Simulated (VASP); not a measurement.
Write the native input for VASP 6.6.1 that does the following.

| Quantity | Value |
| --- | --- |
| Task | single point |
| Functional | PBE |
| Potentials or basis | VASP PAW PBE potentials, release 64 (Zr_sv, Cr_pv, N) |
| Cutoff | 520 eV |
| k mesh | 10 × 10 × 4 |
| Occupations | gaussian, width 0.1 eV |
| Spin | no spin polarisation |
| Dipole correction | no |
| Further INCAR settings | ALGO = Normal; EDIFF = 1e-06; NBANDS = 57 |

The structure of Zr2CrN2 lies in POSCAR:

```
Zr2CrN2
1.0
    3.2061922695      0.0000000000      0.0000000000
    0.0000000000      3.2061922695      0.0000000000
    0.0000000000      0.0000000000     11.9096312445
Zr Cr N
4 2 4
Direct
    0.0000000000      0.5000000000      0.8992969694
    0.0000000000      0.5000000000      0.2942568434
    0.5000000000      0.0000000000      0.7057431566
    0.5000000000      0.0000000000      0.1007030306
    0.0000000000      0.5000000000      0.5488300406
    0.5000000000      0.0000000000      0.4511699594
    0.0000000000      0.5000000000      0.7136899910
    0.0000000000      0.5000000000      0.0956646635
    0.5000000000      0.0000000000      0.9043353365
    0.5000000000      0.0000000000      0.2863100090
```

These files were run (other wordings do the same):

INCAR

```
ALGO = Normal ; EDIFF = 1E-6
ENCUT = 520 ; GGA = PE
ISIF = 2 ; ISMEAR = 0
LASPH = T ; LCHARG = T
LELF = T ; LREAL = F
LVHAR = T ; LWAVE = F
NBANDS = 57 ; NELM = 100
PREC = Accurate ; SIGMA = 0.1
```

KPOINTS

```
k-points
0
Gamma
  10 10 4
```

Potentials or basis: VASP PAW PBE potentials, release 64 (Zr_sv, Cr_pv, N).

Run with:

```bash
$ cat potpaw_PBE.64/Zr_sv/POTCAR potpaw_PBE.64/Cr_pv/POTCAR potpaw_PBE.64/N/POTCAR > POTCAR
$ mpirun -np 1 vasp_std > vasp.out
```

Results of the run:

The pressure is 0.3 GPa and the largest force is 0.048 eV/Å. The band gap on the k mesh is zero (band 46 reaches 12.16 eV, above the bottom of band 47 at 10.78 eV).

Caveat: the run has no spin polarisation.

Wall time 6.9 min on 1 thread of Intel(R) Xeon(R) Platinum 8259CL CPU @ 2.50GHz (Skylake/Cascade Lake), with other jobs on the host, peak memory 0.45 GiB.
